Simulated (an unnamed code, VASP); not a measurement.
Two plane-wave programs on Y

```
Y
1.0
     3.64740    0.00000    0.00000
    -1.82370    3.15874    0.00000
     0.00000    0.00000    5.73060
Y
2
Direct
  0.66667 0.33333 0.75000
  0.33333 0.66667 0.25000
```

Alike in both runs: functional r2SCAN; k mesh 8 × 8 × 5; occupations fermi-dirac, width 0.05 eV; non-collinear spin, spin-orbit coupling.

|  | VASP | unnamed code |
| --- | --- | --- |
| version | VASP 6.6.1 | unnamed code |
| potentials or method | VASP PAW PBE potentials, release 64 (Y_sv) | unnamed-code PAW |
| plane-wave cutoff (eV) | 520 | 500 |
| valence electrons in the cell | 22 | 22 |
| task | single point | band structure |

The unnamed code gave:

| Property | Result |
| --- | --- |
| pressure (GPa) | 0.7 |
| traceless stress, the component that is largest in VASP (GPa) | -0.44 |

Question: Estimate VASP's values.

Answer: Pressure (GPa): 0.7; traceless stress, the component that is largest in VASP (GPa): -0.43.

VASP's potentials were made for PBE, not for r2SCAN.

Time and hardware:

|  | VASP | unnamed code |
| --- | --- | --- |
| wall time | not given | 32 s |
| run on | 1 core | 2 threads |
| processor | Intel Xeon Platinum 8259CL (Skylake/Cascade Lake) | Arm Neoverse V2 |
| launch command | `mpirun -np 1 vasp_ncl > vasp.out` | `dft run input.yaml --threads 2 --pin off --max-ram 5632MiB --backend cpu --events-out ev --progress --plain --runs-dir out` |

Each time is that of a single run on a shared host, so it is rough. A run may also have computed things that aren't shown. The unnamed code was a development build. These times show the scale of the cost.
